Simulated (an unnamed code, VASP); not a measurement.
**One calculation of Ta2S3, two programs**

```
Ta S
1.0
     4.73584    0.00000    0.00000
     0.00000    4.73584    0.00000
     0.00000    0.00000    4.73584
Ta S
2 3
Cartesian
  2.3679 2.3679 2.3679
  0.0000 0.0000 0.0000
  2.3679 0.0000 0.0000
  0.0000 2.3679 0.0000
  0.0000 0.0000 2.3679
```

Alike in both runs: task relaxation of cell and atoms; functional PBE; k mesh 8 × 8 × 8; occupations gaussian, width 0.1 eV; collinear spin.

|  | VASP | unnamed code |
| --- | --- | --- |
| version | VASP 6.6.1 | unnamed code |
| potentials or method | VASP PAW PBE potentials, release 64 (Ta_pv, S) | scalar-relativistic, plane waves, PAW |
| plane-wave cutoff (eV) | 500 | 420 |
| valence electrons in the cell | 40 | 44 |

```csv
,VASP,unnamed code,unnamed code less VASP
"gap on the k mesh at the Fermi level, each at its own relaxed structure (eV)",none,none,-
net moment per atom (μB),0.62,0.62,0.000
size of the moment on the site where the two differ most (μB),2.03,2.34,+0.310
relaxed volume (Å³/atom),21.15,21.14,-0.008
relaxed length of the cell vector where the two differ most in proportion (Å),4.729,4.728,-0.0006
```

Site moments also hang on the region over which each program counts them. A gap of «none» marks a metal or a gap that the smearing closes. VASP's potentials hold 40 valence electrons a cell and the unnamed code's 44, so a difference there can come from the potentials and not from the codes.

Neither program's run includes spin-orbit coupling. Noted on VASP's run: too few bands were computed for a metal, which touches its energy and stress.

Cost of the runs:

|  | VASP | unnamed code |
| --- | --- | --- |
| wall time | not given | 55 s |
| run on | 1 core | 1 thread |
| processor | Intel Xeon 6975P-C (Granite Rapids) | Arm Neoverse V2 |
| launch command | `mpirun -np 1 vasp_std > vasp.out` | `dft run input.yaml --threads 1 --pin off --max-ram 2560MiB --backend cpu --events-out ev --progress --plain --runs-dir out` |

Each run was timed once on a host shared with other jobs, which can slow it. The unnamed code's time covers its whole relaxation, of 4 steps. The unnamed code was a development build.
